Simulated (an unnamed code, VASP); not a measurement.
## One calculation of PbS, two programs

INCAR

```
SYSTEM = PbS
ALGO = Normal
EDIFF = 1E-6
EDIFFG = -0.005
ENCUT = 600
GGA = PS
IBRION = 2
ISIF = 3
ISMEAR = -1
LASPH = .True.
LCHARG = .False.
LREAL = .False.
LWAVE = .False.
NELM = 80
NSW = 60
PREC = Accurate
SIGMA = 0.1
```

KPOINTS

```
k-points
0
Gamma
  14 14 14
  0 0 0
```

Contents of POSCAR:

```
PbS
1.0
    0.0000000000      2.6934405028      2.6934405028
    2.6934405028      0.0000000000      2.6934405028
    2.6934405028      2.6934405028      0.0000000000
Pb S
1 1
Direct
    0.0000000000      0.0000000000      0.0000000000
    0.5000000000      0.5000000000      0.5000000000
```

Input for the unnamed code:

```yaml
crystal:
  lattice:
    - [0.0, 2.6934405028, 2.6934405028]
    - [2.6934405028, 0.0, 2.6934405028]
    - [2.6934405028, 2.6934405028, 0.0]
  atoms:
    - { symbol: Pb, position: [0.0, 0.0, 0.0] }
    - { symbol: S, position: [0.5, 0.5, 0.5] }
kpoints:
  mp_grid: { grid: [14, 14, 14] }
scf:
  occupations: { method: fermi_dirac, width: 0.1 }
hamiltonian:
  xc: pbesol
  pseudopotentials: { kind: paw }
output:
  forces: true
  stress: true
relax:
  f_tol: 0.005
  max_steps: 40
  cell: {}
```

Alike in both runs: task relaxation of cell and atoms; functional PBEsol; k mesh 14 × 14 × 14; occupations fermi-dirac, width 0.1 eV; no spin polarisation.

|  | VASP | unnamed code |
| --- | --- | --- |
| version | VASP 6.6.1 | unnamed code |
| potentials or method | VASP PAW PBE potentials, release 64 (Pb_d, S) | PAW with the unnamed code's default frozen-core files, scalar-relativistic |
| plane-wave cutoff (eV) | 600 | 420 |
| valence electrons in the cell | 20 | 20 |

VASP gave:

```
relaxed volume (Å³/atom)                                     : 25.68
relaxed cell length with the largest relative difference (Å) : 4.172
```

**Question.** Which values does the unnamed code return?

**Answer.** Relaxed volume (Å³/atom): 25.71; relaxed cell length with the largest relative difference (Å): 4.174.

VASP's potentials were made for PBE, not for PBEsol.

Neither program's run includes spin-orbit coupling. Noted on VASP's run: the volume moved by over 15 %.

How long it took:

|  | unnamed code | VASP |
| --- | --- | --- |
| wall time | 19 s | not given |
| run on | 1 thread | 1 core |
| processor | Intel Xeon Platinum 8375C (Ice Lake) | Intel Xeon Platinum 8488C (Sapphire Rapids) |
| launch command | `dft run input.yaml --threads 1 --pin off --max-ram 2048MiB --backend cpu --events-out ev --progress --plain --runs-dir out` | `mpirun -np 1 vasp_std > vasp.out` |

Each run was timed once on a host shared with other jobs, which can slow it. The unnamed code's time covers its whole relaxation, of 8 steps. The unnamed code was a development build.
